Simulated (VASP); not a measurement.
**Mg: relaxation of cell and atoms with PBEsol**

Crystal: Mg.

```xyz
1
Lattice="-1.7773 1.7773 1.7773 1.7773 -1.7773 1.7773 1.7773 1.7773 -1.7773" Properties=species:S:1:pos:R:3 pbc="T T T"
Mg    0.0000    0.0000    0.0000
```

This isn't the form of Mg at room conditions, which is hcp.

* Program: VASP 6.6.1
* Task: relaxation of cell and atoms
* Functional: PBEsol
* Potentials or basis: VASP PAW PBE potentials, release 64 (Mg)
* Cutoff: 600 eV
* k mesh: 6 × 6 × 6
* Occupations: gaussian, width 0.1 eV
* Spin: no spin polarisation
* Dipole correction: no
* Further INCAR settings: ALGO = Normal; EDIFF = 1e-07; IBRION = 2; EDIFFG = -0.04; NSW = 90; ISIF = 3

| Property | Result |
| --- | --- |
| Pressure after relaxing | 0.1 GPa |
| Band gap on the k mesh | zero (bands 1 and 2 overlap by 4.82 eV) |

Final structure:
```
Mg
1.0
    -1.77732    1.77732    1.77732
     1.77732   -1.77732    1.77732
     1.77732    1.77732   -1.77732
Mg
1
Direct
  0.00000 0.00000 0.00000
```

Levels at points of the mesh, in eV from the Fermi level:
| k point | band 1 | band 2 | band 3 | band 4 |
| --- | --- | --- | --- | --- |
| (0.00, 0.00, 0.00) | -7.25 | 12.93 | 12.93 | 12.93 |
| (0.50, 0.00, 0.00) | -1.73 | -1.12 | 8.48 | 9.28 |
| (0.50, 0.50, 0.50) | 3.70 | 3.70 | 3.70 | 3.80 |

Run time: 4.4 s on 1 thread of Intel(R) Xeon(R) Processor (Emerald Rapids), with other jobs on the host, peak memory 0.15 GiB.

Caveat: the k points lie up to 0.42 Å⁻¹ apart in the final cell, too coarse for converged energies and pressures of a metal; the PAW data sets were made with another functional, which shifts forces and pressure a little.
